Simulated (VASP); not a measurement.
# ZnS (P6_3mc) in VASP: further runs

ZnS is run at these levels: PBE; tasks: relaxation of the atoms.

Everything below comes from runs of VASP 6.6.1. Logs are shortened: lines on timing, memory, paths and dates and some standing lists are left out, and cuts for length are marked.

## Step 1: The cell of the first run

It takes space group P6_3mc (No. 186, hexagonal). Conventional cell: a = 3.824 Å, b = 3.824 Å, c = 31.200 Å, α = 90.00°, β = 90.00°, γ = 120.00°. Within 3.1 Å of Zn (site symmetry 3m) lie 4 S at 2.34 Å. Zn (site symmetry 3m) has 4 S at 2.34 Å within 3.1 Å. Zn (site symmetry 3m) has 4 S at 2.34 Å within 3.1 Å. Within 3.1 Å of Zn (site symmetry 3m) lie 4 S at 2.34 Å. Zn (site symmetry 3m) has 4 S at 2.34 Å within 3.1 Å. S (site symmetry 3m) has 4 Zn at 2.34 Å within 3.1 Å. S (site symmetry 3m) has 4 Zn at 2.34 Å within 3.1 Å. S (site symmetry 3m) has 4 Zn at 2.34 Å within 3.1 Å.

## Step 2: Relaxation of the atoms, PBE

INCAR reads:

```
PREC = Accurate
ENCUT = 520
EDIFF = 1E-6
ISMEAR = -1
SIGMA = 0.02
LREAL = Auto
LASPH = True
NELM = 100
ALGO = Normal
ISIF = 2
LWAVE = False
LCHARG = False
GGA = PE
IBRION = 2
NSW = 80
EDIFFG = -0.02
LUSENCCL = False
```

KPOINTS reads:

```
Automatic mesh
0
Gamma
  8 8 1
```

POSCAR reads:

```
ZnS
1.0
    3.8240000000      0.0000000000      0.0000000000
   -1.9120000000      3.3116811441      0.0000000000
    0.0000000000      0.0000000000     31.2000000000
Zn S
10 10
Direct
    0.0000000000      0.0000000000      0.0000000000
    0.0000000000      0.0000000000      0.5000000000
    0.0000000000      0.0000000000      0.3000000000
    0.0000000000      0.0000000000      0.8000000000
    0.3333333333      0.6666666667      0.1000000000
    0.6666666667      0.3333333333      0.6000000000
    0.3333333333      0.6666666667      0.4000000000
    0.6666666667      0.3333333333      0.9000000000
    0.3333333333      0.6666666667      0.7000000000
    0.6666666667      0.3333333333      0.2000000000
    0.0000000000      0.0000000000      0.0750000000
    0.0000000000      0.0000000000      0.5750000000
    0.0000000000      0.0000000000      0.3750000000
    0.0000000000      0.0000000000      0.8750000000
    0.3333333333      0.6666666667      0.1750000000
    0.6666666667      0.3333333333      0.6750000000
    0.3333333333      0.6666666667      0.4750000000
    0.6666666667      0.3333333333      0.9750000000
    0.3333333333      0.6666666667      0.7750000000
    0.6666666667      0.3333333333      0.2750000000
```

Potentials or basis: VASP PAW PBE potentials, release 64 (Zn, S).

Launch:

```sh
cat potpaw_PBE.64/Zn/POTCAR potpaw_PBE.64/S/POTCAR > POTCAR
mpirun -np 1 vasp_std > vasp.out
```

OUTCAR:

```text
PREC = Accurate
   ENCUT = 520
   EDIFF = 1E-6
   ISMEAR = -1
   LREAL = Auto
   LASPH = True
   NELM = 100
   ISIF = 2
   GGA = PE
   IBRION = 2
   NSW = 80
   EDIFFG = -0.02

 ion  position               nearest neighbor table
   1  0.000  0.000  0.000-  11 2.34  18 2.34  18 2.34  18 2.34
   2  0.000  0.000  0.500-  12 2.34  17 2.34  17 2.34  17 2.34
   3  0.000  0.000  0.300-  13 2.34  20 2.34  20 2.34  20 2.34
   4  0.000  0.000  0.800-  14 2.34  19 2.34  19 2.34  19 2.34
   5  0.333  0.667  0.100-  15 2.34  11 2.34  11 2.34  11 2.34
   6  0.667  0.333  0.600-  16 2.34  12 2.34  12 2.34  12 2.34
[... 12 lines left out ...]
  19  0.333  0.667  0.775-   9 2.34   4 2.34   4 2.34   4 2.34
  20  0.667  0.333  0.275-  10 2.34   3 2.34   3 2.34   3 2.34

  LATTYP: Found a hexagonal cell.
 ALAT       =     3.8240000000
 C/A-ratio  =     8.1589958159

  Lattice vectors:

 A1 = (   3.8240000000,   0.0000000000,   0.0000000000)
 A2 = (  -1.9120000000,   3.3116811441,   0.0000000000)
 A3 = (   0.0000000000,   0.0000000000,  31.2000000000)

Analysis of symmetry for initial positions (statically):
=====================================================================
 Subroutine PRICEL returns:
 Original cell was already a primitive cell.

 Routine SETGRP: Setting up the symmetry group for a
 hexagonal supercell.

 Subroutine GETGRP returns: Found 12 space group operations
 (whereof  6 operations were pure point group operations)
 out of a pool of 24 trial point group operations.

The static configuration has the point symmetry C_3v.
 The point group associated with its full space group is C_6v.

Analysis of symmetry for dynamics (positions and initial velocities):
=====================================================================
 Subroutine PRICEL returns:
 Original cell was already a primitive cell.

 Routine SETGRP: Setting up the symmetry group for a
 hexagonal supercell.

 Subroutine GETGRP returns: Found 12 space group operations
 (whereof  6 operations were pure point group operations)
 out of a pool of 24 trial point group operations.

The dynamic configuration has the point symmetry C_3v.
 The point group associated with its full space group is C_6v.

 Subroutine INISYM returns: Found 12 space group operations
 (whereof  6 operations are pure point group operations),
 and found     1 'primitive' translations

----------------------------------------------------------------------------------------

                                     Primitive cell

  volume of cell :     395.1127

  direct lattice vectors                    reciprocal lattice vectors
     3.824000000  0.000000000  0.000000000     0.261506276  0.150980719 -0.000000000
    -1.912000000  3.311681144  0.000000000     0.000000000  0.301961438  0.000000000
     0.000000000  0.000000000 31.200000000     0.000000000 -0.000000000  0.032051282

  length of vectors
     3.824000000  3.824000000 31.200000000     0.301961438  0.301961438  0.032051282

  position of ions in fractional coordinates (direct lattice)
     0.000000000  0.000000000  0.000000000
     0.000000000  0.000000000  0.500000000
     0.000000000  0.000000000  0.300000000
     0.000000000  0.000000000  0.800000000
     0.333333333  0.666666667  0.100000000
     0.666666667  0.333333333  0.600000000
[... 102 lines left out ...]
   POTIM  = 0.5000    time-step for ionic-motion
   TEBEG  =    0.0;   TEEND  =   0.0 temperature during run
   PSTRESS=    0.0 pullay stress
   NELECT =     180.0000    total number of electrons
   NUPDOWN=      -1.0000    fix difference up-down
   EMIN   =  10.00;   EMAX   =-10.00  energy-range for DOS
   EFERMI =   0.00;   METHOD = LEGACY
   ISMEAR =    -1;   SIGMA  =   0.02  broadening in eV -4-tet -1-fermi 0-gaus
   EFERMI_NEDOS =   21; number of points for ismear=-14 and -15
   IALGO  =     38    algorithm
   IMIX   =      4    mixing-type and parameters
     AMIX     =   0.40;   BMIX     =  1.00
     AMIX_MAG =   1.60;   BMIX_MAG =  1.00
  volume/ion in A,a.u.               =      19.76       133.32
  Fermi-wavevector in a.u.,A,eV,Ry     =   1.259675  2.380441 21.589483  1.586782
  Thomas-Fermi vector in A             =   2.393223
   LORBIT       =      0    0 simple, 1 ext, 2 COOP (PROOUT), +10 PAW based schemes
   GGA     = PE    functional components
   LHFCALC =     F    Hartree Fock is set to
   AEXX    =    0.0000 exact exchange contribution
   IVDW    =     0    specifies the selected vdW correction
   LEPSILON=     F    determine dielectric tensor
   LRPA    =     F    only Hartree local field effects (RPA)
 conjugate gradient relaxation of ions
 non-spin polarized calculation
  energy-cutoff  :      520.00
  volume of cell :      395.11
 maximum number of plane-waves:     10707
   NGX = 15   NGY = 15   NGZ =117

--------------------------------------- Ionic step        1  -------------------------------------------

 number of electron     179.9999930 magnetization

 Free energy of the ion-electron system (eV)
  ---------------------------------------------------
  ext. energy  EPLUGINS =         0.00000000
  ---------------------------------------------------
  free energy    TOTEN  =       -68.47374607 eV

  energy without entropy =      -68.47374607  energy(sigma->0) =      -68.47374607

------------------------ aborting loop because EDIFF is reached ----------------------------------------

  FORCE on cell =-STRESS in cart. coord.  units (eV):
  Direction    XX          YY          ZZ          XY          YZ          ZX
  --------------------------------------------------------------------------------------
  -------------------------------------------------------------------------------------
  Total        3.9913752      3.9913752      4.4878198      0.0000000     -0.0000000      0.0000000
  in kB       16.1849793     16.1849793     18.1980563      0.0000000     -0.0000000      0.0000000
  external PRESSURE =      16.8560050 kB  Pullay stress =       0.0000000 kB

 VOLUME and BASIS-vectors are now :
 -----------------------------------------------------------------------------
  energy-cutoff  :      520.00
  volume of cell :      395.11
      direct lattice vectors                 reciprocal lattice vectors
     3.824000000  0.000000000  0.000000000     0.261506276  0.150980719 -0.000000000
    -1.912000000  3.311681144  0.000000000     0.000000000  0.301961438  0.000000000
     0.000000000  0.000000000 31.200000000     0.000000000 -0.000000000  0.032051282

 POSITION                                       TOTAL-FORCE (eV/Angst)
 -----------------------------------------------------------------------------------
      0.00000      0.00000      0.00000         0.000000      0.000000      0.003028
      0.00000      0.00000     15.60000        -0.000000     -0.000000      0.003028
      0.00000      0.00000      9.36000         0.000000     -0.000000     -0.007125
      0.00000      0.00000     24.96000         0.000000     -0.000000     -0.007125
     -0.00000      2.20779      3.12000        -0.000000     -0.000000     -0.006105
      1.91200      1.10389     18.72000         0.000000     -0.000000     -0.006105
[... 12 lines left out ...]
     -0.00000      2.20779     24.18000         0.000000     -0.000000      0.007177
      1.91200      1.10389      8.58000         0.000000      0.000000      0.007177
 -----------------------------------------------------------------------------------
    total drift:                               -0.000003     -0.000005      0.002728

  FREE ENERGIE OF THE ION-ELECTRON SYSTEM (eV)
  ---------------------------------------------------
  free  energy   TOTEN  =       -68.4737460669 eV

  energy  without entropy=      -68.4737460669  energy(sigma->0) =      -68.47374607

--------------------------------------- Ionic step        2  -------------------------------------------

 number of electron     179.9999930 magnetization

 Free energy of the ion-electron system (eV)
  ---------------------------------------------------
  ext. energy  EPLUGINS =         0.00000000
  ---------------------------------------------------
  free energy    TOTEN  =       -68.47387404 eV

  energy without entropy =      -68.47387404  energy(sigma->0) =      -68.47387404

 E-fermi :   2.5575     XC(G=0):  -9.6218

 val. band max:        2.0943144370   @ k =   0.0000   0.0000   0.0000
 cond. band min:       4.2187726464   @ k =   0.0000   0.0000   0.0000
 fundamental gap:      2.1244582094
 Fermi energy:         2.5575251207

 k-point     1 :       0.0000    0.0000    0.0000
  band No.  band energies     occupation
      1     -11.0390      2.00000
      2     -10.9664      2.00000
      3     -10.9599      2.00000
      4     -10.7566      2.00000
      5     -10.7516      2.00000
      6     -10.4730      2.00000
[... 1039 lines left out ...]
    101       7.8489      0.00000
    102       7.9083      0.00000
 [bands above 102 left out]

------------------------ aborting loop because EDIFF is reached ----------------------------------------

  FORCE on cell =-STRESS in cart. coord.  units (eV):
  Direction    XX          YY          ZZ          XY          YZ          ZX
  --------------------------------------------------------------------------------------
  -------------------------------------------------------------------------------------
  Total        3.9282796      3.9282796      4.3780490      0.0000000      0.0000000      0.0000000
  in kB       15.9291274     15.9291274     17.7529369      0.0000000      0.0000000      0.0000000
  external PRESSURE =      16.5370639 kB  Pullay stress =       0.0000000 kB

 VOLUME and BASIS-vectors are now :
 -----------------------------------------------------------------------------
  energy-cutoff  :      520.00
  volume of cell :      395.11
      direct lattice vectors                 reciprocal lattice vectors
     3.824000000  0.000000000  0.000000000     0.261506276  0.150980719 -0.000000000
    -1.912000000  3.311681144  0.000000000     0.000000000  0.301961438  0.000000000
     0.000000000  0.000000000 31.200000000     0.000000000 -0.000000000  0.032051282

 POSITION                                       TOTAL-FORCE (eV/Angst)
 -----------------------------------------------------------------------------------
      0.00000      0.00000      0.00015        -0.000000      0.000000      0.005789
      1.91200      3.31168     15.60015        -0.000000      0.000000      0.005789
     -1.91200      3.31168      9.35966        -0.000000      0.000000     -0.010113
     -1.91200      3.31168     24.95966        -0.000000      0.000000     -0.010113
     -0.00000      2.20779      3.11971         0.000000      0.000000     -0.002718
      1.91200      1.10389     18.71971        -0.000000      0.000000     -0.002718
[... 12 lines left out ...]
     -0.00000      2.20779     24.18035        -0.000000      0.000000      0.000653
      1.91200      1.10389      8.58035        -0.000000     -0.000000      0.000653
 -----------------------------------------------------------------------------------
    total drift:                               -0.000003     -0.000004      0.002264

  FREE ENERGIE OF THE ION-ELECTRON SYSTEM (eV)
  ---------------------------------------------------
  free  energy   TOTEN  =       -68.4738740394 eV

  energy  without entropy=      -68.4738740394  energy(sigma->0) =      -68.47387404

 reached required accuracy - stopping structural energy minimisation
```

Wall time 1.8 min (1 × NVIDIA H100 80GB with 1 thread of Intel Xeon 8481C, shared host); peak memory 1.4 GiB.

Results:

```
Free energy                  : -68.4739 eV
Energy gained by relaxing    : 0.0 meV/atom
Ionic steps                  : 2
Pressure after relaxing      : 1.7 GPa
Largest force after relaxing : 0.015 eV/Å
Band gap on the k mesh       : 2.12 eV
```

Forces in eV/Å, atoms in the order of the input:
```
Zn   0.000  0.000  0.006
Zn   0.000  0.000  0.006
Zn   0.000  0.000 -0.010
Zn   0.000  0.000 -0.010
Zn   0.000  0.000 -0.003
Zn   0.000  0.000 -0.003
Zn   0.000  0.000 -0.002
Zn   0.000  0.000 -0.002
Zn   0.000  0.000 -0.002
Zn   0.000  0.000 -0.002
S    0.000  0.000  0.005
S    0.000  0.000  0.005
S    0.000  0.000 -0.011
S    0.000  0.000 -0.011
S    0.000  0.000  0.002
S    0.000  0.000  0.002
S    0.000  0.000  0.015
S    0.000  0.000  0.015
S    0.000  0.000  0.001
S    0.000  0.000  0.001
```

Stress tensor (GPa, compression positive):
```
1.59 0.00 0.00
0.00 1.59 0.00
0.00 0.00 1.78
```

The path:
| step | energy change (eV) | largest force (eV/Å) | pressure (GPa) |
| --- | --- | --- | --- |
| 1 | 0.0000 | 0.0333 | 1.69 |
| 2 | -0.0001 | 0.0153 | 1.65 |

Final structure:
```
Zn S
1.0
     3.82400    0.00000    0.00000
    -1.91200    3.31168    0.00000
     0.00000    0.00000   31.20000
Zn S
10 10
Cartesian
  0.0000 0.0000 0.0001
  1.9120 3.3117 15.6001
  -1.9120 3.3117 9.3597
  -1.9120 3.3117 24.9597
  0.0000 2.2078 3.1197
  1.9120 1.1039 18.7197
  0.0000 2.2078 12.4794
  1.9120 1.1039 28.0794
  0.0000 2.2078 21.8397
  1.9120 1.1039 6.2397
  -1.9120 3.3117 2.3401
  0.0000 0.0000 17.9401
  1.9120 3.3117 11.6990
  0.0000 0.0000 27.2990
  0.0000 2.2078 5.4603
  1.9120 1.1039 21.0603
  0.0000 2.2078 14.8216
  1.9120 1.1039 30.4216
  0.0000 2.2078 24.1803
  1.9120 1.1039 8.5803
```

Levels at points of the mesh, in eV from the valence-band top:
```tsv
k point	band 87	band 88	band 89	band 90	band 91	band 92	band 93	band 94
(0.00, 0.00, 0.00)	-0.09	-0.01	0.00	0.00	2.12	2.72	2.77	3.24
(0.50, 0.00, 0.00)	-1.02	-1.01	-0.98	-0.86	3.36	3.46	3.48	3.59
```

## Step 3: Relaxation of the atoms, PBE

INCAR reads:

```
SYSTEM = ZnS
PREC = Accurate ; ENCUT = 520
EDIFF = 1E-6 ; ISMEAR = -1
SIGMA = 0.02 ; LREAL = Auto
LASPH = .True. ; NELM = 100
ALGO = Normal ; ISIF = 2
LWAVE = .False. ; LCHARG = .False.
GGA = PE ; IBRION = 2
NSW = 80 ; EDIFFG = -0.02
LUSENCCL = .False.
```

KPOINTS reads:

```
regular mesh
0
Gamma
  8 8 1
  0 0 0
```

POSCAR is that of step 2.

Potentials or basis: VASP PAW PBE potentials, release 64 (Zn, S).

Launch:

```sh
cat potpaw_PBE.64/Zn/POTCAR potpaw_PBE.64/S/POTCAR > POTCAR
mpirun -np 1 vasp_std > vasp.out
```

Wall time 2 min (1 × NVIDIA H100 80GB with 1 thread of Intel Xeon 8481C, shared host); peak memory 1.4 GiB.

Results (log left out):

```yaml
Free_energy: -68.4739 eV
Energy_gained_by_relaxing: 0.0 meV/atom
Ionic_steps: 2
Pressure_after_relaxing: 1.7 GPa
Largest_force_after_relaxing: 0.015 eV/Å
Band_gap_on_the_k_mesh: 2.12 eV
```

Forces on the atoms (eV/Å):
```
Zn   0.000  0.000  0.006
Zn   0.000  0.000  0.006
Zn   0.000  0.000 -0.010
Zn   0.000  0.000 -0.010
Zn   0.000  0.000 -0.003
Zn   0.000  0.000 -0.003
Zn   0.000  0.000 -0.002
Zn   0.000  0.000 -0.002
Zn   0.000  0.000 -0.002
Zn   0.000  0.000 -0.002
S    0.000  0.000  0.005
S    0.000  0.000  0.005
S    0.000  0.000 -0.011
S    0.000  0.000 -0.011
S    0.000  0.000  0.002
S    0.000  0.000  0.002
S    0.000  0.000  0.015
S    0.000  0.000  0.015
S    0.000  0.000  0.001
S    0.000  0.000  0.001
```

Stress tensor (GPa, compression positive):
```
1.59 0.00 0.00
0.00 1.59 0.00
0.00 0.00 1.78
```

The path:
| step | energy change (eV) | largest force (eV/Å) | pressure (GPa) |
| --- | --- | --- | --- |
| 1 | 0.0000 | 0.0333 | 1.69 |
| 2 | -0.0001 | 0.0153 | 1.65 |

Final structure:
```cif
data_structure
_symmetry_space_group_name_H-M 'P 1'
_symmetry_Int_Tables_number 1
_cell_length_a 3.8240
_cell_length_b 3.8240
_cell_length_c 31.2000
_cell_angle_alpha 90.000
_cell_angle_beta 90.000
_cell_angle_gamma 120.000
_cell_volume 395.11
loop_
_atom_site_label
_atom_site_type_symbol
_atom_site_fract_x
_atom_site_fract_y
_atom_site_fract_z
_atom_site_occupancy
Zn1 Zn 0.00000 0.00000 0.00000 1
Zn2 Zn 0.00000 0.00000 0.50000 1
Zn3 Zn 0.00000 0.00000 0.29999 1
Zn4 Zn 0.00000 0.00000 0.79999 1
Zn5 Zn 0.33333 0.66667 0.09999 1
Zn6 Zn 0.66667 0.33333 0.59999 1
Zn7 Zn 0.33333 0.66667 0.39998 1
Zn8 Zn 0.66667 0.33333 0.89998 1
Zn9 Zn 0.33333 0.66667 0.69999 1
Zn10 Zn 0.66667 0.33333 0.19999 1
S1 S 0.00000 0.00000 0.07500 1
S2 S 0.00000 0.00000 0.57500 1
S3 S 0.00000 0.00000 0.37497 1
S4 S 0.00000 0.00000 0.87497 1
S5 S 0.33333 0.66667 0.17501 1
S6 S 0.66667 0.33333 0.67501 1
S7 S 0.33333 0.66667 0.47505 1
S8 S 0.66667 0.33333 0.97505 1
S9 S 0.33333 0.66667 0.77501 1
S10 S 0.66667 0.33333 0.27501 1
```

Levels at points of the mesh, in eV from the valence-band top:
```tsv
k point	band 86	band 87	band 88	band 89	band 90	band 91	band 92	band 93	band 94	band 95
(0.00, 0.00, 0.00)	-0.09	-0.09	-0.01	0.00	0.00	2.12	2.72	2.77	3.24	3.26
(0.50, 0.00, 0.00)	-1.17	-1.02	-1.01	-0.98	-0.86	3.36	3.46	3.48	3.59	3.81
```
